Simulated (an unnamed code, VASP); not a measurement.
One calculation of Si8N, two programs

```
Si N
1.0
     7.63103    0.00000    0.00000
     0.00000    6.31294    0.00000
     0.00000    0.00000   23.03187
Si N
16 2
Direct
  0.00000 0.93690 0.17367
  0.50000 0.93690 0.17367
  0.00000 0.56310 0.17367
  0.50000 0.56310 0.17367
  0.25000 0.43690 0.22150
  0.75000 0.43690 0.22150
  0.25000 0.06310 0.22150
  0.75000 0.06310 0.22150
  0.25000 0.93327 0.31772
  0.75000 0.93327 0.31772
  0.25000 0.56673 0.31772
  0.75000 0.56673 0.31772
  0.00000 0.42663 0.35741
  0.50000 0.42663 0.35741
  0.00000 0.07337 0.35741
  0.50000 0.07337 0.35741
  0.12500 0.67663 0.51806
  0.12500 0.67663 0.56582
```

Alike in both runs: task single point; functional PBE; dispersion D3(BJ); k mesh 4 × 4 × 1; occupations gaussian, width 0.05 eV; no spin polarisation.

```csv
,VASP,unnamed code
version,VASP 6.6.1,unnamed code
potentials or method,"VASP PAW PBE potentials, release 64 (Si, N)","scalar-relativistic, plane waves, PAW"
plane-wave cutoff (eV),520,420
valence electrons in the cell,74,74
```

VASP gave:

| Item | Value |
| --- | --- |
| gap on the k mesh at the Fermi level (eV) | none |
| rms of the force components (eV/Å) | 0.517 |
| work function, face that differs most (eV) | 4.61 |

Estimate the unnamed code's values.

gap on the k mesh at the Fermi level (eV): none; rms of the force components (eV/Å): 0.323; work function, face that differs most (eV): 4.61.

Atom by atom the forces differ by 0.346 eV/Å (rms over components). A gap of «none» marks a metal or a gap that the smearing closes. One of these differences is far larger than is usual between the two programs; its cause wasn't traced.

Noted on VASP's run: the standard files for N, O and F lose accuracy on very short bonds.

Cost of the runs:

|  | VASP | unnamed code |
| --- | --- | --- |
| wall time | not given | 107 s |
| run on | 1 core | 1 thread |
| processor | Intel Xeon 8259CL | Arm Neoverse N1 |
| launch command | `mpirun -np 1 vasp_std > vasp.out` | `dft run input.yaml --threads 1 --pin off --max-ram 3072MiB --backend cpu --events-out ev --progress --plain --runs-dir out` |

Each time is that of a single run on a host shared with other jobs, which can slow it. A run may also have computed things that aren't shown. The unnamed code was a development build.
